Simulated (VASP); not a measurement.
Crystal: ZrC.

```
Zr C
1.0
     3.20604    0.00000    0.00000
    -1.60302    2.77651    0.00000
     0.00000    0.00000    5.51313
Zr C
2 2
Direct
  0.66667 0.33333 0.75000
  0.33333 0.66667 0.25000
  0.00000 0.00000 0.00000
  0.00000 0.00000 0.50000
```

* Program: VASP 6.6.1
* Task: relaxation of cell and atoms
* Functional: PBEsol
* Potentials or basis: VASP PAW PBE potentials, release 64 (Zr_sv, C)
* Cutoff: 600 eV
* k mesh: 6 × 6 × 4
* Occupations: gaussian, width 0.1 eV
* Spin: no spin polarisation

At the start: pressure 8.9 GPa; volume 12.27 Å³/atom.

Task: How do energy, volume and symmetry change on relaxing?

Result: Over 5 steps the energy falls by 60.0 meV/atom and the volume is 12.74 Å³/atom (+3.8 %); space group P6_3/mmc (No. 194, to 0.1 Å) before and after.

Step by step:
| step | energy change (eV) | largest force (eV/Å) | pressure (GPa) | volume (Å³) |
| --- | --- | --- | --- | --- |
| 1 | 0.0000 | 0.0007 | 8.89 | 49.08 |
| 2 | -0.1201 | 0.0003 | -12.00 | 53.96 |
| 3 | -0.1898 | 0.0000 | -4.93 | 52.06 |
| 4 | -0.2294 | 0.0002 | 2.19 | 50.43 |
| 5 | -0.2399 | 0.0001 | -0.18 | 50.95 |

Final structure:
```xyz
4
Lattice="3.3399 0.0000 0.0000 -1.6700 2.8925 0.0000 0.0000 0.0000 5.2743" Properties=species:S:1:pos:R:3 pbc="T T T"
Zr    1.6700    0.9642    3.9557
Zr    0.0000    1.9283    1.3186
C     0.0000    0.0000    0.0000
C     0.0000    0.0000    2.6372
```

Caveat: the k points lie up to 0.36 Å⁻¹ apart in the final cell, too coarse for converged energies and pressures of a metal; the PAW data sets were made with another functional, which shifts forces and pressure a little.

Timing: the PBEsol cell relaxation behind this (4 atoms in its input) needed 2.1 min (wall time) on one MPI rank of AMD EPYC 7R13 (Zen 3). Launch command: `mpirun -np 1 vasp_std > vasp.out`. The host was shared with other jobs, which can slow a run.
